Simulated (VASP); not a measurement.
# Cd16Se15 (a cell with a defect) in VASP: settings compared, part 2 of 2

VASP 6.6.1. Earlier steps stand in the parts before.

## 3. Electric field gradients, r2SCAN (atoms taken out)

POSCAR

```
Cd16Se15
1.0
    8.6000000000      0.0000000000      0.0000000000
   -4.3000000000      7.4478184726      0.0000000000
    0.0000000000      0.0000000000     14.0400000000
Cd Se
16 15
Direct
    0.1666666667      0.3333333333     -0.0369971216
    0.1666666667      0.3333333333      0.5080863777
    0.1561512198      0.8280756099     -0.0031453780
    0.1729104774      0.8364552387      0.5054680451
    0.6719243901      0.3438487802     -0.0031453780
    0.6635447613      0.3270895226      0.5054680451
    0.6719243901      0.8280756099     -0.0031453780
    0.6635447613      0.8364552387      0.5054680451
    0.3606583697      0.1393416303      0.2591747129
    0.3343353709      0.1656646291      0.7534427586
    0.3606583697      0.7213167395      0.2591747129
    0.3343353709      0.6686707418      0.7534427586
    0.7786832605      0.1393416303      0.2591747129
    0.8313292582      0.1656646291      0.7534427586
    0.8333333333      0.6666666667      0.2725220835
    0.8333333333      0.6666666667      0.7406137560
    0.1666666667      0.3333333333      0.6941908895
    0.1509765700      0.8254882850      0.1860881711
    0.1708819183      0.8354409592      0.6912122540
    0.6745117150      0.3490234300      0.1860881711
    0.6645590408      0.3291180817      0.6912122540
    0.6745117150      0.8254882850      0.1860881711
    0.6645590408      0.8354409592      0.6912122540
    0.3313336841      0.1686663159      0.4390588203
    0.3368617974      0.1631382026      0.9436449690
    0.3313336841      0.6626673682      0.4390588203
    0.3368617974      0.6737235949      0.9436449690
    0.8373326318      0.1686663159      0.4390588203
    0.8262764051      0.1631382026      0.9436449690
    0.8333333333      0.6666666667      0.4538475895
    0.8333333333      0.6666666667      0.9304033667
```

INCAR.step1

```
  PREC = Accurate
  ENCUT = 520
  ISMEAR = -1
  SIGMA = 0.01
  LREAL = Auto
  LASPH = T
  NELM = 80
  NELECT = 280.0
  NBANDS = 162
  GGA = PE
  ALGO = Normal
  EDIFF = 1E-4
  LWAVE = T
  LCHARG = F
  LUSENCCL = F
```

INCAR.step2

```
  PREC = Accurate
  ENCUT = 520
  EDIFF = 1E-8
  ISMEAR = -1
  SIGMA = 0.01
  LREAL = Auto
  LASPH = T
  NELM = 80
  ALGO = Normal
  ISIF = 2
  LWAVE = F
  LCHARG = F
  METAGGA = R2SCAN
  LMIXTAU = T
  LEFG = T
  NELECT = 280.0
  NBANDS = 162
  ISTART = 1
  LUSENCCL = F
```

KPOINTS

```
regular mesh
0
Gamma
  3 3 2
```

Potentials or basis: VASP PAW PBE potentials, release 64 (Cd, Se).

Launch:

```bash
$ cat potpaw_PBE.64/Cd/POTCAR potpaw_PBE.64/Se/POTCAR > POTCAR
$ cp INCAR.step1 INCAR
$ mpirun -np 1 vasp_std > vasp.out
$ cp INCAR.step2 INCAR
$ mpirun -np 1 vasp_std > vasp.out
```

OUTCAR:

```text
PREC = Accurate
   ENCUT = 520
   EDIFF = 1E-8
   ISMEAR = -1
   LREAL = Auto
   LASPH = T
   NELM = 80
   ISIF = 2
   METAGGA = R2SCAN
   NELECT = 280.0
   ISTART = 1

 ion  position               nearest neighbor table
   1  0.167  0.333  0.963-  25 2.55  29 2.55  27 2.55
   2  0.167  0.333  0.508-  17 2.61  24 2.64  28 2.64  26 2.64
   3  0.156  0.828  0.997-  31 2.58  27 2.61  25 2.61  18 2.66
   4  0.173  0.836  0.505-  19 2.61  30 2.63  26 2.64  24 2.64
   5  0.672  0.344  0.997-  31 2.58  29 2.61  25 2.61  20 2.66
   6  0.664  0.327  0.505-  21 2.61  30 2.63  28 2.64  24 2.64
   7  0.672  0.828  0.997-  31 2.58  27 2.61  29 2.61  22 2.66
   8  0.664  0.836  0.505-  23 2.61  30 2.63  26 2.64  28 2.64
   9  0.361  0.139  0.259-  24 2.56  20 2.59  18 2.59  13 3.60  11 3.60
  10  0.334  0.166  0.753-  21 2.61  19 2.61  17 2.63  25 2.67
  11  0.361  0.721  0.259-  26 2.56  18 2.59  22 2.59  13 3.60   9 3.60
  12  0.334  0.669  0.753-  23 2.61  19 2.61  17 2.63  27 2.67
  13  0.779  0.139  0.259-  28 2.56  20 2.59  22 2.59   9 3.60  11 3.60
  14  0.831  0.166  0.753-  23 2.61  21 2.61  17 2.63  29 2.67
  15  0.833  0.667  0.273-  30 2.55  22 2.66  18 2.66  20 2.66
  16  0.833  0.667  0.741-  23 2.61  19 2.61  21 2.61  31 2.66
  17  0.167  0.333  0.694-   2 2.61  10 2.63  14 2.63  12 2.63
[... 1238 lines left out ...]

 Electric field gradients (V/A^2)
---------------------------------------------------------------------
 ion       V_xx      V_yy      V_zz      V_xy      V_xz      V_yz
---------------------------------------------------------------------
   1    -123.516  -123.514   247.030     0.001     0.000    -0.000
   2      15.011    15.013   -30.024     0.002     0.000    -0.000
   3     -26.200   -10.514    36.713   -13.582   -12.344    -7.127
   4       7.727     9.134   -16.861    -1.217     2.471     1.427
   5      -2.673   -34.040    36.713     0.001    -0.000    14.254
   6       9.836     7.025   -16.861     0.001     0.000    -2.853
[... 23 lines left out ...]
  30     -16.736   -16.736    33.472    -0.000     0.000    -0.000
  31       7.472     7.471   -14.943    -0.000     0.000    -0.000
---------------------------------------------------------------------

 Electric field gradients after diagonalization (V/A^2)
 (convention: |V_zz| > |V_xx| > |V_yy|)
----------------------------------------------------------------------
 ion       V_xx      V_yy      V_zz     asymmetry (V_yy - V_xx)/ V_zz
----------------------------------------------------------------------
   1    -123.517  -123.514   247.030       0.000
   2      15.014    15.010   -30.024       0.000
   3     -36.804    -2.673    39.477       0.865
   4       9.836     7.361   -17.197       0.144
   5     -36.804    -2.673    39.477       0.865
   6       9.836     7.361   -17.197       0.144
[... 23 lines left out ...]
  30     -16.736   -16.736    33.472       0.000
  31       7.472     7.471   -14.943       0.000
----------------------------------------------------------------------

           NMR quadrupolar parameters

 Cq : quadrupolar parameter    Cq=e*Q*V_zz/h
 eta: asymmetry parameters     (V_yy - V_xx)/ V_zz
 Q  : nuclear electric quadrupole moment in mb (millibarn)
----------------------------------------------------------------------
 ion       Cq(MHz)       eta       Q (mb)
----------------------------------------------------------------------
   1       0.597       0.000       1.000
   2      -0.073       0.000       1.000
   3       0.095       0.865       1.000
   4      -0.042       0.144       1.000
   5       0.095       0.865       1.000
   6      -0.042       0.144       1.000
[... 23 lines left out ...]
  30       0.081       0.000       1.000
  31      -0.036       0.000       1.000
----------------------------------------------------------------------
```

OUTCAR.step1:

```text
PREC = Accurate
   ENCUT = 520
   ISMEAR = -1
   LREAL = Auto
   LASPH = T
   NELM = 80
[... 1226 lines left out ...]
      4.30000      2.43610      7.09677         0.000000     -0.004325     -0.005214
[... 23 lines left out ...]
      4.30000      4.96521      6.37202         0.000000      0.000000      0.007327
      4.30000      4.96521     13.06286         0.000000      0.000000     -0.021495
 -----------------------------------------------------------------------------------
    total drift:                                0.000000     -0.000000      0.004429

  FREE ENERGIE OF THE ION-ELECTRON SYSTEM (eV)
  ---------------------------------------------------
  free  energy   TOTEN  =       -84.3602910919 eV

  energy  without entropy=      -84.3602910919  energy(sigma->0) =      -84.36029109
```

OSZICAR.step1:

```text
N       E                     dE             d eps       ncg     rms          rms(c)
DAV:   1     0.205336393707E+04    0.20534E+04   -0.13210E+05  1952   0.156E+03
DAV:   2     0.675742039955E+02   -0.19858E+04   -0.19302E+04  2116   0.381E+02
DAV:   3    -0.869645990043E+02   -0.15454E+03   -0.15337E+03  2208   0.992E+01
DAV:   4    -0.901445519773E+02   -0.31800E+01   -0.31659E+01  2144   0.124E+01
DAV:   5    -0.902051017431E+02   -0.60550E-01   -0.60501E-01  2192   0.150E+00    0.247E+01
DAV:   6    -0.847606247989E+02    0.54445E+01   -0.12477E+01  2326   0.148E+01    0.192E+01
DAV:   7    -0.844814247641E+02    0.27920E+00   -0.76036E+00  2112   0.644E+00    0.536E+00
DAV:   8    -0.843590495274E+02    0.12238E+00   -0.13895E+00  2086   0.453E+00    0.159E+00
DAV:   9    -0.843583795051E+02    0.67002E-03   -0.12626E-01  2080   0.160E+00    0.559E-01
DAV:  10    -0.843588511004E+02   -0.47160E-03   -0.13690E-02  2198   0.419E-01    0.219E-01
DAV:  11    -0.843596244900E+02   -0.77339E-03   -0.19888E-03  2112   0.149E-01    0.112E-01
DAV:  12    -0.843602354830E+02   -0.61099E-03   -0.11215E-03  1766   0.109E-01    0.548E-02
DAV:  13    -0.843602910919E+02   -0.55609E-04   -0.15310E-04  1424   0.438E-02
   1 F= -.84360291E+02 E0= -.84360291E+02  d E =-.214685E-10
```

Wall time 7.6 min (1 × NVIDIA H100 80GB with 1 thread of AMD EPYC 7R13 (Zen 3), shared host); peak memory 2.1 GiB.

What came out:

```
Free energy                             : -559.9593 eV
Largest force                           : 0.089 eV/Å
Largest electric field gradient by atom : Cd +247.0, -30.0, +39.5, -17.2, +241.6, +23.0, -82.1, +46.3 (each value once); Se +40.6, -69.4, +11.2, +71.2, +44.2, +33.5, -14.9 (each value once) V/Å²
```

Forces in eV/Å, atoms in the order of the input:
```
Cd   0.000  0.000 -0.089
Cd   0.000  0.000  0.035
Cd   0.001  0.001 -0.024
Cd  -0.009 -0.005  0.022
Cd   0.000 -0.001 -0.024
Cd   0.000  0.011  0.022
Cd  -0.001  0.001 -0.024
Cd   0.009 -0.005  0.022
Cd   0.042 -0.025  0.017
Cd   0.006 -0.003  0.003
Cd   0.000  0.049  0.017
Cd   0.000  0.006  0.003
Cd  -0.042 -0.025  0.017
Cd  -0.006 -0.003  0.003
Cd   0.000  0.000 -0.006
Cd   0.000  0.000  0.007
Se   0.000  0.000  0.002
Se   0.037  0.021  0.044
Se   0.001  0.001 -0.002
Se   0.000 -0.043  0.044
Se   0.000 -0.002 -0.002
Se  -0.037  0.021  0.044
Se  -0.001  0.001 -0.002
Se   0.002 -0.001 -0.031
Se  -0.020  0.012 -0.002
Se   0.000  0.002 -0.031
Se   0.000 -0.023 -0.002
Se  -0.002 -0.001 -0.031
Se   0.020  0.012 -0.002
Se   0.000  0.000 -0.035
Se   0.000  0.000  0.009
```

Electric field gradients, principal values (V/Å²):
```
 atom     least    middle  greatest (by size)
 1 Cd  -123.514  -123.517             247.030
 2 Cd    15.010    15.014             -30.024
 3 Cd    -2.673   -36.804              39.477
 4 Cd     7.361     9.836             -17.197
 5 Cd    -2.673   -36.804              39.477
 6 Cd     7.361     9.836             -17.197
 7 Cd    -2.672   -36.805              39.477
 8 Cd     7.357     9.841             -17.198
 9 Cd  -117.851  -123.770             241.621
10 Cd    -7.220   -15.788              23.008
11 Cd  -117.852  -123.770             241.622
12 Cd    -7.217   -15.791              23.008
13 Cd  -117.852  -123.770             241.622
14 Cd    -7.217   -15.791              23.008
15 Cd    41.039    41.041             -82.081
16 Cd   -23.131   -23.134              46.265
17 Se   -20.304   -20.305              40.609
18 Se    22.659    46.745             -69.404
19 Se    -5.298    -5.930              11.228
20 Se    22.659    46.745             -69.404
21 Se    -5.298    -5.930              11.228
22 Se    22.659    46.746             -69.404
23 Se    -5.298    -5.930              11.228
24 Se   -20.722   -50.503              71.224
25 Se   -14.729   -29.456              44.184
26 Se   -20.722   -50.502              71.224
27 Se   -14.728   -29.456              44.184
28 Se   -20.722   -50.502              71.224
29 Se   -14.728   -29.456              44.184
30 Se   -16.736   -16.736              33.472
31 Se     7.471     7.472             -14.943
```

Caveat: the cell carries a net charge on a neutralising background, which shifts energy and pressure; the cell differs from its parent crystal (atoms taken out); without QUAD_EFG the Cq values of the log hold for a quadrupole moment of 1 mb, not for the nuclei; the PAW data sets were made with another functional, which shifts forces and pressure a little.

## 4. Electric field gradients, r2SCAN (atoms taken out)

POSCAR

```
Cd16Se15
1.0
    8.6000000000      0.0000000000      0.0000000000
   -4.3000000000      7.4478184726      0.0000000000
    0.0000000000      0.0000000000     14.0400000000
Cd Se
16 15
Direct
    0.1666666667      0.3333333333     -0.0369971405
    0.1666666667      0.3333333333      0.5080863942
    0.1561512166      0.8280756083     -0.0031453775
    0.1729104887      0.8364552444      0.5054680389
    0.6719243917      0.3438487834     -0.0031453775
    0.6635447556      0.3270895113      0.5054680389
    0.6719243917      0.8280756083     -0.0031453775
    0.6635447556      0.8364552444      0.5054680389
    0.3606583684      0.1393416316      0.2591747126
    0.3343353807      0.1656646193      0.7534427550
    0.3606583684      0.7213167368      0.2591747126
    0.3343353807      0.6686707614      0.7534427550
    0.7786832632      0.1393416316      0.2591747126
    0.8313292386      0.1656646193      0.7534427550
    0.8333333333      0.6666666667      0.2725220960
    0.8333333333      0.6666666667      0.7406137598
    0.1666666667      0.3333333333      0.6941909065
    0.1509765672      0.8254882836      0.1860881731
    0.1708819133      0.8354409567      0.6912122477
    0.6745117164      0.3490234328      0.1860881731
    0.6645590433      0.3291180867      0.6912122477
    0.6745117164      0.8254882836      0.1860881731
    0.6645590433      0.8354409567      0.6912122477
    0.3313336789      0.1686663211      0.4390588186
    0.3368617999      0.1631382001      0.9436449704
    0.3313336789      0.6626673579      0.4390588186
    0.3368617999      0.6737235997      0.9436449704
    0.8373326421      0.1686663211      0.4390588186
    0.8262764003      0.1631382001      0.9436449704
    0.8333333333      0.6666666667      0.4538475993
    0.8333333333      0.6666666667      0.9304033680
```

INCAR.step1

```
SYSTEM = Cd16Se15
PREC = Accurate
ENCUT = 520
ISMEAR = -1
SIGMA = 0.01
LREAL = Auto
LASPH = .TRUE.
NELM = 80
NELECT = 280.0
NBANDS = 162
GGA = PE
ALGO = Normal
EDIFF = 1E-4
LWAVE = .TRUE.
LCHARG = .FALSE.
LUSENCCL = .FALSE.
```

INCAR.step2

```
SYSTEM = Cd16Se15
PREC = Accurate
ENCUT = 520
EDIFF = 1E-8
ISMEAR = -1
SIGMA = 0.01
LREAL = Auto
LASPH = .TRUE.
NELM = 80
ALGO = Normal
ISIF = 2
LWAVE = .FALSE.
LCHARG = .FALSE.
METAGGA = R2SCAN
LMIXTAU = .TRUE.
LEFG = .TRUE.
NELECT = 280.0
NBANDS = 162
ISTART = 1
LUSENCCL = .FALSE.
```

KPOINTS

```
Automatic mesh
0
G
  3 3 2
  0 0 0
```

Potentials or basis: VASP PAW PBE potentials, release 64 (Cd, Se).

Launch:

```bash
$ cat potpaw_PBE.64/Cd/POTCAR potpaw_PBE.64/Se/POTCAR > POTCAR
$ cp INCAR.step1 INCAR
$ mpirun -np 1 vasp_std > vasp.out
$ cp INCAR.step2 INCAR
$ mpirun -np 1 vasp_std > vasp.out
```

OUTCAR:

```text
SYSTEM = Cd16Se15
   PREC = Accurate
   ENCUT = 520
   EDIFF = 1E-8
   ISMEAR = -1
   LREAL = Auto
   LASPH = .TRUE.
   NELM = 80
   ISIF = 2
   METAGGA = R2SCAN
   NELECT = 280.0
   ISTART = 1

 ion  position               nearest neighbor table
   1  0.167  0.333  0.963-  25 2.55  29 2.55  27 2.55
   2  0.167  0.333  0.508-  17 2.61  24 2.64  28 2.64  26 2.64
   3  0.156  0.828  0.997-  31 2.58  25 2.61  27 2.61  18 2.66
   4  0.173  0.836  0.505-  19 2.61  30 2.63  26 2.64  24 2.64
   5  0.672  0.344  0.997-  31 2.58  25 2.61  29 2.61  20 2.66
   6  0.664  0.327  0.505-  21 2.61  30 2.63  24 2.64  28 2.64
   7  0.672  0.828  0.997-  31 2.58  27 2.61  29 2.61  22 2.66
   8  0.664  0.836  0.505-  23 2.61  30 2.63  26 2.64  28 2.64
   9  0.361  0.139  0.259-  24 2.56  20 2.59  18 2.59  13 3.60  11 3.60
[... 1282 lines left out ...]
---------------------------------------------------------------------

 Electric field gradients after diagonalization (V/A^2)
 (convention: |V_zz| > |V_xx| > |V_yy|)
----------------------------------------------------------------------
 ion       V_xx      V_yy      V_zz     asymmetry (V_yy - V_xx)/ V_zz
----------------------------------------------------------------------
   1    -123.517  -123.514   247.030       0.000
   2      15.014    15.010   -30.024       0.000
   3     -36.804    -2.673    39.477       0.865
   4       9.836     7.361   -17.197       0.144
   5     -36.804    -2.673    39.477       0.865
   6       9.836     7.361   -17.197       0.144
[... 23 lines left out ...]
  30     -16.736   -16.736    33.472       0.000
  31       7.472     7.471   -14.943       0.000
----------------------------------------------------------------------

           NMR quadrupolar parameters

 Cq : quadrupolar parameter    Cq=e*Q*V_zz/h
 eta: asymmetry parameters     (V_yy - V_xx)/ V_zz
 Q  : nuclear electric quadrupole moment in mb (millibarn)
----------------------------------------------------------------------
 ion       Cq(MHz)       eta       Q (mb)
----------------------------------------------------------------------
   1       0.597       0.000       1.000
   2      -0.073       0.000       1.000
   3       0.095       0.865       1.000
   4      -0.042       0.144       1.000
   5       0.095       0.865       1.000
   6      -0.042       0.144       1.000
[... 23 lines left out ...]
  30       0.081       0.000       1.000
  31      -0.036       0.000       1.000
----------------------------------------------------------------------
```

OSZICAR.step1:

```text
N       E                     dE             d eps       ncg     rms          rms(c)
DAV:   1     0.205336393826E+04    0.20534E+04   -0.13210E+05  1952   0.156E+03
DAV:   2     0.675742034098E+02   -0.19858E+04   -0.19302E+04  2116   0.381E+02
DAV:   3    -0.869645989657E+02   -0.15454E+03   -0.15337E+03  2208   0.992E+01
DAV:   4    -0.901445518975E+02   -0.31800E+01   -0.31659E+01  2144   0.124E+01
DAV:   5    -0.902051016647E+02   -0.60550E-01   -0.60501E-01  2192   0.150E+00    0.247E+01
DAV:   6    -0.847606247895E+02    0.54445E+01   -0.12477E+01  2326   0.148E+01    0.192E+01
DAV:   7    -0.844814247492E+02    0.27920E+00   -0.76036E+00  2112   0.644E+00    0.536E+00
DAV:   8    -0.843590495307E+02    0.12238E+00   -0.13895E+00  2086   0.453E+00    0.159E+00
DAV:   9    -0.843583795083E+02    0.67002E-03   -0.12626E-01  2080   0.160E+00    0.559E-01
DAV:  10    -0.843588511033E+02   -0.47160E-03   -0.13690E-02  2198   0.419E-01    0.219E-01
DAV:  11    -0.843596244925E+02   -0.77339E-03   -0.19888E-03  2112   0.149E-01    0.112E-01
DAV:  12    -0.843602354857E+02   -0.61099E-03   -0.11215E-03  1766   0.109E-01    0.548E-02
DAV:  13    -0.843602910946E+02   -0.55609E-04   -0.15310E-04  1424   0.438E-02
   1 F= -.84360291E+02 E0= -.84360291E+02  d E =-.214684E-10
```

Wall time 7.7 min (1 × NVIDIA H100 80GB with 1 thread of Intel Xeon Platinum 8481C at 2.70GHz (Sapphire Rapids), shared host); peak memory 2.1 GiB.

What came out:

```
Free energy                             : -559.9593 eV
Largest force                           : 0.089 eV/Å
Largest electric field gradient by atom : Cd +247.0, -30.0, +39.5, -17.2, +241.6, +23.0, -82.1, +46.3 (each value once); Se +40.6, -69.4, +11.2, +71.2, +44.2, +33.5, -14.9 (each value once) V/Å²
```

Forces on the atoms (eV/Å):
```
Cd   0.000  0.000 -0.089
Cd   0.000  0.000  0.035
Cd   0.001  0.001 -0.024
Cd  -0.009 -0.005  0.022
Cd   0.000 -0.001 -0.024
Cd   0.000  0.011  0.022
Cd  -0.001  0.001 -0.024
Cd   0.009 -0.005  0.022
Cd   0.042 -0.025  0.017
Cd   0.006 -0.003  0.003
Cd   0.000  0.049  0.017
Cd   0.000  0.006  0.003
Cd  -0.042 -0.025  0.017
Cd  -0.006 -0.003  0.003
Cd   0.000  0.000 -0.006
Cd   0.000  0.000  0.007
Se   0.000  0.000  0.002
Se   0.037  0.021  0.044
Se   0.001  0.001 -0.002
Se   0.000 -0.043  0.044
Se   0.000 -0.002 -0.002
Se  -0.037  0.021  0.044
Se  -0.001  0.001 -0.002
Se   0.002 -0.001 -0.031
Se  -0.020  0.012 -0.002
Se   0.000  0.002 -0.031
Se   0.000 -0.023 -0.002
Se  -0.002 -0.001 -0.031
Se   0.020  0.012 -0.002
Se   0.000  0.000 -0.035
Se   0.000  0.000  0.009
```

Electric field gradients, principal values (V/Å²):
| atom | least | middle | greatest (by size) |
| --- | --- | --- | --- |
| 1 Cd | -123.514 | -123.517 | 247.030 |
| 2 Cd | 15.010 | 15.014 | -30.024 |
| 3 Cd | -2.673 | -36.804 | 39.477 |
| 4 Cd | 7.361 | 9.836 | -17.197 |
| 5 Cd | -2.673 | -36.804 | 39.477 |
| 6 Cd | 7.361 | 9.836 | -17.197 |
| 7 Cd | -2.672 | -36.805 | 39.477 |
| 8 Cd | 7.357 | 9.841 | -17.198 |
| 9 Cd | -117.851 | -123.770 | 241.621 |
| 10 Cd | -7.220 | -15.788 | 23.008 |
| 11 Cd | -117.852 | -123.770 | 241.622 |
| 12 Cd | -7.217 | -15.791 | 23.008 |
| 13 Cd | -117.852 | -123.770 | 241.622 |
| 14 Cd | -7.217 | -15.791 | 23.008 |
| 15 Cd | 41.039 | 41.041 | -82.081 |
| 16 Cd | -23.131 | -23.134 | 46.265 |
| 17 Se | -20.304 | -20.305 | 40.609 |
| 18 Se | 22.659 | 46.745 | -69.404 |
| 19 Se | -5.298 | -5.930 | 11.228 |
| 20 Se | 22.659 | 46.745 | -69.404 |
| 21 Se | -5.298 | -5.930 | 11.228 |
| 22 Se | 22.659 | 46.746 | -69.404 |
| 23 Se | -5.298 | -5.930 | 11.228 |
| 24 Se | -20.722 | -50.503 | 71.224 |
| 25 Se | -14.729 | -29.456 | 44.184 |
| 26 Se | -20.722 | -50.502 | 71.224 |
| 27 Se | -14.728 | -29.456 | 44.184 |
| 28 Se | -20.722 | -50.502 | 71.224 |
| 29 Se | -14.728 | -29.456 | 44.184 |
| 30 Se | -16.736 | -16.736 | 33.472 |
| 31 Se | 7.471 | 7.472 | -14.943 |

Caveat: the cell carries a net charge on a neutralising background, which shifts energy and pressure; the cell differs from its parent crystal (atoms taken out); without QUAD_EFG the Cq values of the log hold for a quadrupole moment of 1 mb, not for the nuclei; the PAW data sets were made with another functional, which shifts forces and pressure a little.
